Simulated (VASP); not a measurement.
# WSe2 in VASP: a series of runs

Runs on WSe2. Level: PBEsol. Tasks: single point.

All numbers are computed with VASP 6.6.1; they aren't measurements. Logs are shortened: lines on timing, memory, paths and dates and some standing lists are left out, and cuts for length are marked.

## Step 1: The cell of the first run

The cell holds a slab with vacuum, 3 atoms: a = 3.270 Å, b = 3.221 Å, c = 16.661 Å, α = 90.00°, β = 90.00°, γ = 120.50°.

## Step 2: Single point, PBEsol (strain -0.0200 x Voigt [0, 1, 0, 0, 0, 0])

Contents of INCAR:

```
SYSTEM = WSe2
PREC = Accurate
ENCUT = 520
EDIFF = 1E-6
ISMEAR = 0
SIGMA = 0.05
LREAL = .False.
LASPH = .True.
NELM = 80
ALGO = Normal
ISIF = 2
LWAVE = .False.
LCHARG = .False.
GGA = PS
NBANDS = 20
```

Contents of KPOINTS:

```
Automatic mesh
0
Gamma
  12 12 2
  0 0 0
```

Contents of POSCAR:

```
WSe2
1.0
    3.2702526784      0.0000000000      0.0000000000
   -1.6351263392      2.7754794584      0.0000000000
    0.0000000000      0.0000000000     16.6612169706
W Se
1 2
Direct
    0.0000000000      0.0000000000      0.0000000000
    0.3333333333      0.6666666667      0.1003992721
    0.3333333333      0.6666666667      0.8996007279
```

Potentials or basis: VASP PAW PBE potentials, release 64 (W_sv, Se).

On the command line:

```console
$ cat potpaw_PBE.64/W_sv/POTCAR potpaw_PBE.64/Se/POTCAR > POTCAR
$ mpirun -np 1 vasp_std > vasp.out
```

OUTCAR:

```text
SYSTEM = WSe2
   PREC = Accurate
   ENCUT = 520
   EDIFF = 1E-6
   ISMEAR = 0
   LREAL = .False.
   LASPH = .True.
   NELM = 80
   ISIF = 2
   GGA = PS

 ion  position               nearest neighbor table
   1  0.000  0.000  0.000-   2 2.49   3 2.49   2 2.52   3 2.52   2 2.52   3 2.52
   2  0.333  0.667  0.100-   1 2.49   1 2.52   1 2.52
   3  0.333  0.667  0.900-   1 2.49   1 2.52   1 2.52

  Warning from LATTYP: Monoclinic adjustment (A1->A3, A2->A1, A3->A2)!
  LATTYP: Found a base centered orthorhombic cell.
 ALAT       =     3.2702526784
 B/A-ratio  =     1.6974097914
 C/A-ratio  =     5.0947797033

  Lattice vectors:

 A1 = (   1.6351263392,  -2.7754794584,   0.0000000000)
 A2 = (   1.6351263392,   2.7754794584,   0.0000000000)
 A3 = (   0.0000000000,   0.0000000000,  16.6612169706)

Analysis of symmetry for initial positions (statically):
=====================================================================
 Subroutine PRICEL returns:
 Original cell was already a primitive cell.

 Routine SETGRP: Setting up the symmetry group for a
 base centered orthorhombic supercell.

 Subroutine GETGRP returns: Found  4 space group operations
 (whereof  4 operations were pure point group operations)
 out of a pool of  8 trial point group operations.

The static configuration has the point symmetry C_2v.

Analysis of symmetry for dynamics (positions and initial velocities):
=====================================================================
 Subroutine PRICEL returns:
 Original cell was already a primitive cell.

 Routine SETGRP: Setting up the symmetry group for a
 base centered orthorhombic supercell.

 Subroutine GETGRP returns: Found  4 space group operations
 (whereof  4 operations were pure point group operations)
 out of a pool of  8 trial point group operations.

The dynamic configuration has the point symmetry C_2v.

 Subroutine INISYM returns: Found  4 space group operations
 (whereof  4 operations are pure point group operations),
 and found     1 'primitive' translations

----------------------------------------------------------------------------------------

                                     Primitive cell

[... 84 lines left out ...]
   ISTART =      0    job   : 0-new  1-cont  2-samecut
   ICHARG =      2    charge: 1-file 2-atom 10-const
   ISPIN  =      1    spin polarized calculation?
   LNONCOLLINEAR =      F non collinear calculations
   LSORBIT =      F    spin-orbit coupling
   LASPH  =      T    aspherical Exc in radial PAW
   ENCUT  =  520.0 eV  38.22 Ry    6.18 a.u.   6.08  5.99 30.98*2*pi/ulx,y,z
   NELM   =     80;   NELMIN=  2; NELMDL= -5     # of ELM steps
   EDIFF  = 0.1E-05   stopping-criterion for ELM
   LREAL  =      F    real-space projection
   EDIFFG = 0.1E-04   stopping-criterion for IOM
   NSW    =      0    number of steps for IOM
   IBRION =     -1    ionic relax: 0-MD 1-quasi-New 2-CG
   NFREE  =      0    steps in history (QN), initial steepest desc. (CG)
   ISIF   =      2    stress and relaxation
   ISYM   =      2    0-nonsym 1-usesym 2-fastsym
   POTIM  = 0.5000    time-step for ionic-motion
   TEBEG  =    0.0;   TEEND  =   0.0 temperature during run
   PSTRESS=    0.0 pullay stress
   NELECT =      26.0000    total number of electrons
   NUPDOWN=      -1.0000    fix difference up-down
   EMIN   =  10.00;   EMAX   =-10.00  energy-range for DOS
   EFERMI =   0.00;   METHOD = LEGACY
   ISMEAR =     0;   SIGMA  =   0.05  broadening in eV -4-tet -1-fermi 0-gaus
   EFERMI_NEDOS =   21; number of points for ismear=-14 and -15
   IALGO  =     38    algorithm
   IMIX   =      4    mixing-type and parameters
     AMIX     =   0.40;   BMIX     =  1.00
     AMIX_MAG =   1.60;   BMIX_MAG =  1.00
  volume/ion in A,a.u.               =      50.41       340.17
  Fermi-wavevector in a.u.,A,eV,Ry     =   0.910313  1.720242 11.274729  0.828669
  Thomas-Fermi vector in A             =   2.034460
   LORBIT       =      0    0 simple, 1 ext, 2 COOP (PROOUT), +10 PAW based schemes
   GGA     = PS    functional components
   LHFCALC =     F    Hartree Fock is set to
   AEXX    =    0.0000 exact exchange contribution
   IVDW    =     0    specifies the selected vdW correction
   LEPSILON=     F    determine dielectric tensor
   LRPA    =     F    only Hartree local field effects (RPA)
 non-spin polarized calculation
 Gauss-broadening in eV      SIGMA  =   0.05
  energy-cutoff  :      520.00
  volume of cell :      151.23
 maximum number of plane-waves:      4128
   NGX = 13   NGY = 11   NGZ = 61

 number of electron      26.0000001 magnetization

 Free energy of the ion-electron system (eV)
  ---------------------------------------------------
  ext. energy  EPLUGINS =         0.00000000
  ---------------------------------------------------
  free energy    TOTEN  =       -23.21254553 eV

  energy without entropy =      -23.21254553  energy(sigma->0) =      -23.21254553

 E-fermi :  -0.4940     XC(G=0):  -4.8914

 val. band max:       -0.7222208366   @ k =   0.3333   0.3333   0.0000
 cond. band min:       0.9522725176   @ k =   0.1667   0.1667   0.0000
 fundamental gap:      1.6744933543
 Fermi energy:        -0.4939649665

 k-point     1 :       0.0000    0.0000    0.0000
  band No.  band energies     occupation
      1     -74.6110      2.00000
      2     -38.9081      2.00000
      3     -38.7402      2.00000
      4     -38.7078      2.00000
      5     -15.7596      2.00000
      6     -14.4309      2.00000
[... 541 lines left out ...]
     19       7.4393      0.00000
     20       7.6636      0.00000

 [... further k-points ...]

------------------------ aborting loop because EDIFF is reached ----------------------------------------

  FORCE on cell =-STRESS in cart. coord.  units (eV):
  Direction    XX          YY          ZZ          XY          YZ          ZX
  --------------------------------------------------------------------------------------
  -------------------------------------------------------------------------------------
  Total        0.6509827      2.0865035      0.9812725      0.0000000      0.0000000      0.0000000
  in kB        6.8969006     22.1056689     10.3961888      0.0000000      0.0000000      0.0000000
  external PRESSURE =      13.1329194 kB  Pullay stress =       0.0000000 kB

 VOLUME and BASIS-vectors are now :
 -----------------------------------------------------------------------------
  energy-cutoff  :      520.00
  volume of cell :      151.23
      direct lattice vectors                 reciprocal lattice vectors
     3.270252678  0.000000000  0.000000000     0.305786769  0.180149054  0.000000000
    -1.635126339  2.775479458  0.000000000     0.000000000  0.360298109  0.000000000
     0.000000000  0.000000000 16.661216971     0.000000000  0.000000000  0.060019625

 POSITION                                       TOTAL-FORCE (eV/Angst)
 -----------------------------------------------------------------------------------
      0.00000      0.00000      0.00000        -0.000000     -0.173620      0.000000
     -0.00000      1.85032      1.67277         0.000000      0.086810      0.296742
     -0.00000      1.85032     14.98844         0.000000      0.086810     -0.296742
 -----------------------------------------------------------------------------------
    total drift:                                0.000000      0.000307     -0.000000

  FREE ENERGIE OF THE ION-ELECTRON SYSTEM (eV)
  ---------------------------------------------------
  free  energy   TOTEN  =       -23.2125455299 eV

  energy  without entropy=      -23.2125455299  energy(sigma->0) =      -23.21254553
```

OSZICAR:

```text
N       E                     dE             d eps       ncg     rms          rms(c)
DAV:   1     0.170507101006E+03    0.17051E+03   -0.12082E+04  4136   0.111E+03
DAV:   2    -0.114390535561E+02   -0.18195E+03   -0.17623E+03  4472   0.260E+02
DAV:   3    -0.239656092319E+02   -0.12527E+02   -0.12433E+02  4620   0.637E+01
[... 12 lines left out ...]
DAV:  16    -0.232124713502E+02   -0.76549E-04   -0.10311E-05  4368   0.106E-02    0.772E-03
DAV:  17    -0.232125291300E+02   -0.57780E-04   -0.45248E-06  3472   0.607E-03    0.478E-03
DAV:  18    -0.232125404021E+02   -0.11272E-04   -0.41971E-07  3688   0.183E-03    0.181E-03
DAV:  19    -0.232125447097E+02   -0.43076E-05   -0.19225E-07  2960   0.109E-03    0.342E-04
DAV:  20    -0.232125455299E+02   -0.82023E-06   -0.25352E-08  2832   0.444E-04
   1 F= -.23212546E+02 E0= -.23212546E+02  d E =-.348407E-12
```

stdout:

```text
POSCAR found type information on POSCAR W Se
 POSCAR found :  2 types and       3 ions
 scaLAPACK will be used
 -----------------------------------------------------------------------------
|                                                                             |
|                                                                             |
|     You enforced a specific xc type in the INCAR file but a different       |
|     I HOPE YOU KNOW WHAT YOU ARE DOING!                                     |
|                                                                             |
 -----------------------------------------------------------------------------

 LDA part: xc-table for (Slater+PW92), standard interpolation
 POSCAR, INCAR and KPOINTS ok, starting setup
 FFT: planning ... GRIDC
 FFT: planning ... GRID_SOFT
 FFT: planning ... GRID
 WAVECAR not read
 entering main loop
```

Wall time 9 min (1 thread of Intel Xeon 8259CL, shared host); peak memory 0.42 GiB.

What came out:

| Property | Result |
| --- | --- |
| Free energy | -23.2125 eV |
| Largest force | 0.309 eV/Å |
| Band gap on the k mesh | 1.67 eV (least direct gap 1.80 eV) |

Forces in eV/Å, atoms in the order of the input:
```
W    0.000 -0.174  0.000
Se   0.000  0.087  0.297
Se   0.000  0.087 -0.297
```

Levels at points of the mesh, in eV from the valence-band top:
```
           k point  band 11  band 12  band 13  band 14  band 15  band 16
(0.00, 0.00, 0.00)    -1.17    -1.08    -0.50     3.07     3.27     3.28
(0.50, 0.00, 0.00)    -2.26    -1.08    -0.70     2.62     2.95     3.82
(0.00, 0.50, 0.00)    -2.21    -1.00    -0.94     2.68     2.94     3.78
(0.00, 0.00, 0.50)    -1.17    -1.08    -0.50     3.07     3.27     3.28
(0.50, 0.00, 0.50)    -2.26    -1.08    -0.70     2.62     2.95     3.82
(0.00, 0.50, 0.50)    -2.21    -1.00    -0.94     2.68     2.94     3.78
```

Caveat: the cell differs from its parent crystal (strain -0.0200 x Voigt [0, 1, 0, 0, 0, 0]); there is no dipole correction, which matters where the two faces differ; the PAW data sets were made with another functional, which shifts forces and pressure a little; spin-orbit coupling is left out, which moves the levels of the heavy elements.

## Step 3: Single point, PBEsol (strain -0.0100 x Voigt [0, 1, 0, 0, 0, 0])

Contents of INCAR:

```
SYSTEM = WSe2
ALGO = Normal
EDIFF = 1E-6
ENCUT = 520
GGA = PS
ISIF = 2
ISMEAR = 0
LASPH = .True.
LCHARG = .False.
LREAL = .False.
LWAVE = .False.
NBANDS = 20
NELM = 80
PREC = Accurate
SIGMA = 0.05
```

Contents of KPOINTS:

```
k-points
0
Gamma
  12 12 2
  0 0 0
```

Edit POSCAR of step 2 so:

```diff
@@ -3,3 +3,3 @@
     3.2702526784      0.0000000000      0.0000000000
-   -1.6351263392      2.7754794584      0.0000000000
+   -1.6351263392      2.8038006773      0.0000000000
     0.0000000000      0.0000000000     16.6612169706
```

Potentials or basis: VASP PAW PBE potentials, release 64 (W_sv, Se).

On the command line:

```console
$ cat potpaw_PBE.64/W_sv/POTCAR potpaw_PBE.64/Se/POTCAR > POTCAR
$ mpirun -np 1 vasp_std > vasp.out
```

Wall time 9.3 min (1 thread of Intel Xeon 8259CL, shared host); peak memory 0.43 GiB.

The run converged. Its results:

* Free energy: -23.2287 eV
* Largest force: 0.181 eV/Å
* Band gap on the k mesh: 1.68 eV (least direct gap 1.74 eV)

Forces on the atoms (eV/Å):
```
W    0.000 -0.081  0.000
Se   0.000  0.041  0.176
Se   0.000  0.041 -0.176
```

Levels at points of the mesh, in eV from the valence-band top:
```
           k point  band 9  band 10  band 11  band 12  band 13  band 14  band 15  band 16  band 17  band 18
(0.00, 0.00, 0.00)   -2.29    -2.27    -1.17    -1.13    -0.45     3.07     3.17     3.27     3.36     4.38
(0.50, 0.00, 0.00)   -4.29    -2.97    -2.22    -1.05    -0.77     2.58     2.90     3.79     4.49     4.61
(0.00, 0.50, 0.00)   -4.27    -3.08    -2.20    -1.01    -0.89     2.60     2.90     3.77     4.54     4.55
(0.00, 0.00, 0.50)   -2.29    -2.27    -1.17    -1.13    -0.45     3.07     3.17     3.27     3.36     4.48
(0.50, 0.00, 0.50)   -4.29    -2.97    -2.22    -1.05    -0.77     2.58     2.90     3.79     4.49     4.61
(0.00, 0.50, 0.50)   -4.27    -3.08    -2.20    -1.01    -0.89     2.60     2.90     3.77     4.54     4.55
```

Caveat: the cell differs from its parent crystal (strain -0.0100 x Voigt [0, 1, 0, 0, 0, 0]); there is no dipole correction, which matters where the two faces differ; the PAW data sets were made with another functional, which shifts forces and pressure a little; spin-orbit coupling is left out, which moves the levels of the heavy elements.
